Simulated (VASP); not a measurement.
# Ti3C2 (P6_3/mmc) in VASP: further runs

Ti3C2 is run at these levels: PBEsol; tasks: single point.

All numbers are computed with VASP 6.6.1; they aren't measurements. Logs are shortened: lines on timing, memory, paths and dates and some standing lists are left out, and cuts for length are marked.

### 1 The cell of the first run

The structure is hexagonal, space group P6_3/mmc (No. 194). The conventional cell has a = 3.030 Å, b = 3.030 Å, c = 14.904 Å, α = 90.00°, β = 90.00°, γ = 120.00°. Within 2.8 Å of Ti (site symmetry 3m) lie 3 C at 2.05 Å and 1 Ti at 2.77 Å. Ti (site symmetry -3m) has 6 C at 2.17 Å and 12 Ti at 2.92 to 3.03 Å within 3.1 Å. C (site symmetry 3m) has 6 Ti at 2.05 to 2.17 Å within 2.7 Å.

### 2 Single point, PBEsol

INCAR reads:

```
SYSTEM = Ti3C2
PREC = Accurate
ENCUT = 520
EDIFF = 1E-6
ISMEAR = 0
SIGMA = 0.1
LREAL = .False.
LASPH = .True.
NELM = 100
ALGO = Normal
ISIF = 2
LWAVE = .False.
LCHARG = .False.
GGA = PS
NBANDS = 55
```

KPOINTS reads:

```
regular mesh
0
Gamma
  12 12 4
  0 0 0
```

POSCAR reads:

```
Ti3C2
1.0
    3.0302670137      0.0000000000      0.0000000000
   -1.5151335069      2.6242882141      0.0000000000
    0.0000000000      0.0000000000     14.9039430011
Ti C
6 4
Direct
    0.3333333333      0.6666666667      0.8430354639
    0.6666666667      0.3333333333      0.3430354639
    0.6666666667      0.3333333333      0.1569645361
    0.3333333333      0.6666666667      0.6569645361
    0.0000000000      0.0000000000      0.0000000000
    0.0000000000      0.0000000000      0.5000000000
    0.6666666667      0.3333333333      0.9141308426
    0.3333333333      0.6666666667      0.4141308426
    0.6666666667      0.3333333333      0.5858691574
    0.3333333333      0.6666666667      0.0858691574
```

Potentials or basis: VASP PAW PBE potentials, release 64 (Ti_sv, C).

On the command line:

```sh
> cat potpaw_PBE.64/Ti_sv/POTCAR potpaw_PBE.64/C/POTCAR > POTCAR
> mpirun -np 1 vasp_std > vasp.out
```

OUTCAR:

```text
SYSTEM = Ti3C2
   PREC = Accurate
   ENCUT = 520
   EDIFF = 1E-6
   ISMEAR = 0
   LREAL = .False.
   LASPH = .True.
   NELM = 100
   ISIF = 2
   GGA = PS

 ion  position               nearest neighbor table
   1  0.333  0.667  0.843-   7 2.05   7 2.05   7 2.05   4 2.77
   2  0.667  0.333  0.343-   8 2.05   8 2.05   8 2.05   3 2.77
   3  0.667  0.333  0.157-  10 2.05  10 2.05  10 2.05   2 2.77
   4  0.333  0.667  0.657-   9 2.05   9 2.05   9 2.05   1 2.77
   5  0.000  0.000  0.000-   7 2.17  10 2.17   7 2.17  10 2.17   7 2.17  10 2.17
   6  0.000  0.000  0.500-   8 2.17   9 2.17   9 2.17   8 2.17   9 2.17   8 2.17
   7  0.667  0.333  0.914-   1 2.05   1 2.05   1 2.05   5 2.17   5 2.17   5 2.17
   8  0.333  0.667  0.414-   2 2.05   2 2.05   2 2.05   6 2.17   6 2.17   6 2.17
   9  0.667  0.333  0.586-   4 2.05   4 2.05   4 2.05   6 2.17   6 2.17   6 2.17
  10  0.333  0.667  0.086-   3 2.05   3 2.05   3 2.05   5 2.17   5 2.17   5 2.17

  LATTYP: Found a hexagonal cell.
 ALAT       =     3.0302670137
 C/A-ratio  =     4.9183596474

  Lattice vectors:

 A1 = (   3.0302670137,   0.0000000000,   0.0000000000)
 A2 = (  -1.5151335069,   2.6242882141,   0.0000000000)
 A3 = (   0.0000000000,   0.0000000000,  14.9039430011)

Analysis of symmetry for initial positions (statically):
=====================================================================
 Subroutine PRICEL returns:
 Original cell was already a primitive cell.

 Routine SETGRP: Setting up the symmetry group for a
 hexagonal supercell.

 Subroutine GETGRP returns: Found 24 space group operations
 (whereof 12 operations were pure point group operations)
 out of a pool of 24 trial point group operations.

The static configuration has the point symmetry D_3d.
 The point group associated with its full space group is D_6h.

Analysis of symmetry for dynamics (positions and initial velocities):
=====================================================================
 Subroutine PRICEL returns:
 Original cell was already a primitive cell.

 Routine SETGRP: Setting up the symmetry group for a
 hexagonal supercell.

 Subroutine GETGRP returns: Found 24 space group operations
 (whereof 12 operations were pure point group operations)
 out of a pool of 24 trial point group operations.

The dynamic configuration has the point symmetry D_3d.
 The point group associated with its full space group is D_6h.

 Subroutine INISYM returns: Found 24 space group operations
 (whereof 12 operations are pure point group operations),
 and found     1 'primitive' translations

----------------------------------------------------------------------------------------

                                     Primitive cell

  volume of cell :     118.5205

  direct lattice vectors                    reciprocal lattice vectors
     3.030267014  0.000000000  0.000000000     0.330003922  0.190527853  0.000000000
    -1.515133507  2.624288214  0.000000000     0.000000000  0.381055707  0.000000000
     0.000000000  0.000000000 14.903943001     0.000000000  0.000000000  0.067096338

  length of vectors
     3.030267014  3.030267014 14.903943001     0.381055707  0.381055707  0.067096338

  position of ions in fractional coordinates (direct lattice)
     0.333333333  0.666666667  0.843035464
     0.666666667  0.333333333  0.343035464
     0.666666667  0.333333333  0.156964536
     0.333333333  0.666666667  0.656964536
     0.000000000  0.000000000  0.000000000
     0.000000000  0.000000000  0.500000000
     0.666666667  0.333333333  0.914130843
     0.333333333  0.666666667  0.414130843
     0.666666667  0.333333333  0.585869157
     0.333333333  0.666666667  0.085869157

  ion indices of the primitive-cell ions
   primitive index   ion index
                 1           1
                 2           2
                 3           3
                 4           4
                 5           5
                 6           6
                 7           7
                 8           8
                 9           9
                10          10

----------------------------------------------------------------------------------------

 KPOINTS: regular mesh

Automatic generation of k-mesh.
 Grid dimensions read from file:
 generate k-points for:   12   12    4

 Generating k-lattice:

  Cartesian coordinates                     Fractional coordinates (reciprocal lattice)
     0.027500327  0.015877321  0.000000000     0.083333333 -0.000000000  0.000000000
     0.000000000  0.031754642  0.000000000     0.000000000  0.083333333  0.000000000
     0.000000000  0.000000000  0.016774085     0.000000000  0.000000000  0.250000000

  Length of vectors
     0.031754642  0.031754642  0.016774085

  Shift w.r.t. Gamma in fractional coordinates (k-lattice)
     0.000000000  0.000000000  0.000000000

 Subroutine IBZKPT returns following result:
 ===========================================

 Found     57 irreducible k-points:

 Following reciprocal coordinates:
            Coordinates               Weight
  0.000000  0.000000  0.000000      1.000000
  0.083333 -0.000000  0.000000      6.000000
  0.166667 -0.000000  0.000000      6.000000
  0.250000 -0.000000  0.000000      6.000000
  0.333333 -0.000000  0.000000      6.000000
  0.416667 -0.000000  0.000000      6.000000
[... 16 lines left out ...]
  0.250000 -0.000000  0.250000     12.000000
  0.333333 -0.000000  0.250000     12.000000
 [... further k-points ...]
   k-points           NKPTS =     57   k-points in BZ     NKDIM =     57   number of bands    NBANDS=     55
   number of dos      NEDOS =    301   number of ions     NIONS =     10
   total plane-waves  NPLWV =  64512
   dimension x,y,z NGX =    24 NGY =   24 NGZ =  112
   dimension x,y,z NGXF=    48 NGYF=   48 NGZF=  224
   ions per type =               6   4
   NGX,Y,Z   is equivalent  to a cutoff of  13.17, 13.17, 12.49 a.u.
   NGXF,Y,Z  is equivalent  to a cutoff of  26.33, 26.33, 24.99 a.u.
 SYSTEM =  Ti3C2
   PREC   = accura    normal or accurate (medium, high low for compatibility)
   ISTART =      0    job   : 0-new  1-cont  2-samecut
   ICHARG =      2    charge: 1-file 2-atom 10-const
   ISPIN  =      1    spin polarized calculation?
   LNONCOLLINEAR =      F non collinear calculations
   LSORBIT =      F    spin-orbit coupling
   LASPH  =      T    aspherical Exc in radial PAW
   ENCUT  =  520.0 eV  38.22 Ry    6.18 a.u.   5.63  5.63 27.71*2*pi/ulx,y,z
   NELM   =    100;   NELMIN=  2; NELMDL= -5     # of ELM steps
   EDIFF  = 0.1E-05   stopping-criterion for ELM
   LREAL  =      F    real-space projection
   EDIFFG = 0.1E-04   stopping-criterion for IOM
   NSW    =      0    number of steps for IOM
   IBRION =     -1    ionic relax: 0-MD 1-quasi-New 2-CG
   NFREE  =      0    steps in history (QN), initial steepest desc. (CG)
   ISIF   =      2    stress and relaxation
   ISYM   =      2    0-nonsym 1-usesym 2-fastsym
   POTIM  = 0.5000    time-step for ionic-motion
   TEBEG  =    0.0;   TEEND  =   0.0 temperature during run
   PSTRESS=    0.0 pullay stress
   NELECT =      88.0000    total number of electrons
   NUPDOWN=      -1.0000    fix difference up-down
   EMIN   =  10.00;   EMAX   =-10.00  energy-range for DOS
   EFERMI =   0.00;   METHOD = LEGACY
   ISMEAR =     0;   SIGMA  =   0.10  broadening in eV -4-tet -1-fermi 0-gaus
   EFERMI_NEDOS =   21; number of points for ismear=-14 and -15
   IALGO  =     38    algorithm
   IMIX   =      4    mixing-type and parameters
     AMIX     =   0.40;   BMIX     =  1.00
     AMIX_MAG =   1.60;   BMIX_MAG =  1.00
  volume/ion in A,a.u.               =      11.85        79.98
  Fermi-wavevector in a.u.,A,eV,Ry     =   1.482420  2.801367 29.899731  2.197568
  Thomas-Fermi vector in A             =   2.596208
   LORBIT       =      0    0 simple, 1 ext, 2 COOP (PROOUT), +10 PAW based schemes
   GGA     = PS    functional components
   LHFCALC =     F    Hartree Fock is set to
   AEXX    =    0.0000 exact exchange contribution
   IVDW    =     0    specifies the selected vdW correction
   LEPSILON=     F    determine dielectric tensor
   LRPA    =     F    only Hartree local field effects (RPA)
 non-spin polarized calculation
 Gauss-broadening in eV      SIGMA  =   0.10
  energy-cutoff  :      520.00
  volume of cell :      118.52
 maximum number of plane-waves:      3231
 NGX is ok and might be reduce to    24

 number of electron      87.9999988 magnetization

 Free energy of the ion-electron system (eV)
  ---------------------------------------------------
  ext. energy  EPLUGINS =         0.00000000
  ---------------------------------------------------
  free energy    TOTEN  =       -96.22790139 eV

  energy without entropy =      -96.21657578  energy(sigma->0) =      -96.22223858

 E-fermi :   8.9745     XC(G=0): -12.2593

 val. band max:        8.9354424622   @ k =   0.1667   0.1667   0.5000
 cond. band min:       8.9784006641   @ k =   0.0833   0.0833   0.2500
 fundamental gap:      0.0429582019
 Fermi energy:         8.9744766193

 k-point     1 :       0.0000    0.0000    0.0000
  band No.  band energies     occupation
      1     -47.7108      2.00000
      2     -47.7012      2.00000
      3     -47.6763      2.00000
      4     -47.6648      2.00000
      5     -47.4767      2.00000
      6     -47.4748      2.00000
[... 47 lines left out ...]
     54      10.6565      0.00000
     55      10.7735      0.00000

 k-point     2 :       0.0833   -0.0000    0.0000
  band No.  band energies     occupation
      1     -47.7065      2.00000
      2     -47.6974      2.00000
      3     -47.6720      2.00000
      4     -47.6611      2.00000
      5     -47.4735      2.00000
      6     -47.4717      2.00000
[... 47 lines left out ...]
     54      10.5261      0.00000
     55      10.8837      0.00000
[... 1216 lines left out ...]
     54      10.8286      0.00000
     55      10.9637      0.00000

 k-point    24 :       0.3333   -0.0000    0.2500
  band No.  band energies     occupation
      1     -47.6618      2.00000
      2     -47.6595      2.00000
      3     -47.6268      2.00000
      4     -47.6240      2.00000
      5     -47.4403      2.00000
      6     -47.4398      2.00000
[... 47 lines left out ...]
     54      11.1987      0.00000
     55      11.4008      0.00000

 [... further k-points ...]

------------------------ aborting loop because EDIFF is reached ----------------------------------------

  FORCE on cell =-STRESS in cart. coord.  units (eV):
  Direction    XX          YY          ZZ          XY          YZ          ZX
  --------------------------------------------------------------------------------------
  -------------------------------------------------------------------------------------
  Total        1.6548548      1.6548548      1.5831123     -0.0000000      0.0000000      0.0000000
  in kB       22.3705601     22.3705601     21.4007350     -0.0000000      0.0000000      0.0000000
  external PRESSURE =      22.0472851 kB  Pullay stress =       0.0000000 kB

 VOLUME and BASIS-vectors are now :
 -----------------------------------------------------------------------------
  energy-cutoff  :      520.00
  volume of cell :      118.52
      direct lattice vectors                 reciprocal lattice vectors
     3.030267014  0.000000000  0.000000000     0.330003922  0.190527853  0.000000000
    -1.515133507  2.624288214  0.000000000     0.000000000  0.381055707  0.000000000
     0.000000000  0.000000000 14.903943001     0.000000000  0.000000000  0.067096338

 POSITION                                       TOTAL-FORCE (eV/Angst)
 -----------------------------------------------------------------------------------
     -0.00000      1.74953     12.56455         0.000000     -0.000000     -0.025247
      1.51513      0.87476      5.11258        -0.000000      0.000000     -0.025247
      1.51513      0.87476      2.33939        -0.000000      0.000000      0.025247
     -0.00000      1.74953      9.79136         0.000000     -0.000000      0.025247
      0.00000      0.00000      0.00000        -0.000000      0.000000      0.000000
      0.00000      0.00000      7.45197         0.000000      0.000000      0.000000
      1.51513      0.87476     13.62415         0.000000      0.000000      0.006854
     -0.00000      1.74953      6.17218        -0.000000      0.000000      0.006854
      1.51513      0.87476      8.73176        -0.000000      0.000000     -0.006854
     -0.00000      1.74953      1.27979        -0.000000      0.000000     -0.006854
 -----------------------------------------------------------------------------------
    total drift:                                0.000000     -0.000000      0.000000

  FREE ENERGIE OF THE ION-ELECTRON SYSTEM (eV)
  ---------------------------------------------------
  free  energy   TOTEN  =       -96.2279013864 eV

  energy  without entropy=      -96.2165757789  energy(sigma->0) =      -96.22223858
```

Run time: 8.1 min. Hardware: 1 thread of Intel Xeon Platinum 8259CL at 2.50GHz (Skylake/Cascade Lake), shared host; peak memory 0.39 GiB.

Results:

```
Free energy            : -96.2279 eV
Pressure               : 2.2 GPa
Largest force          : 0.025 eV/Å
Band gap on the k mesh : zero (bands 44 and 45 overlap by 0.67 eV)
```

Forces on the atoms (eV/Å):
```
Ti   0.000  0.000 -0.025
Ti   0.000  0.000 -0.025
Ti   0.000  0.000  0.025
Ti   0.000  0.000  0.025
Ti   0.000  0.000  0.000
Ti   0.000  0.000  0.000
C    0.000  0.000  0.007
C    0.000  0.000  0.007
C    0.000  0.000 -0.007
C    0.000  0.000 -0.007
```

Stress tensor (GPa, compression positive):
```
2.24 0.00 0.00
0.00 2.24 0.00
0.00 0.00 2.14
```

Levels at points of the mesh, in eV from the Fermi level:
| k point | band 40 | band 41 | band 42 | band 43 | band 44 | band 45 | band 46 | band 47 | band 48 | band 49 |
| --- | --- | --- | --- | --- | --- | --- | --- | --- | --- | --- |
| (0.00, 0.00, 0.00) | -1.81 | -1.81 | -1.74 | 0.14 | 0.34 | 0.34 | 0.47 | 0.49 | 0.49 | 1.26 |
| (0.50, 0.00, 0.00) | -2.04 | -1.88 | -1.80 | -1.23 | -1.21 | 0.28 | 0.58 | 1.87 | 2.07 | 2.15 |
| (0.00, 0.00, 0.50) | -1.86 | -1.86 | -1.86 | 0.30 | 0.30 | 0.41 | 0.41 | 0.41 | 0.41 | 1.40 |
| (0.50, 0.00, 0.50) | -1.96 | -1.93 | -1.93 | -1.22 | -1.22 | 0.42 | 0.42 | 2.01 | 2.01 | 2.29 |

Caveat: the PAW data sets were made with another functional, which shifts forces and pressure a little.

(Continued in part 2 of 2.)

The gap in the log of VASP goes by the Fermi energy; the results here count the filled bands.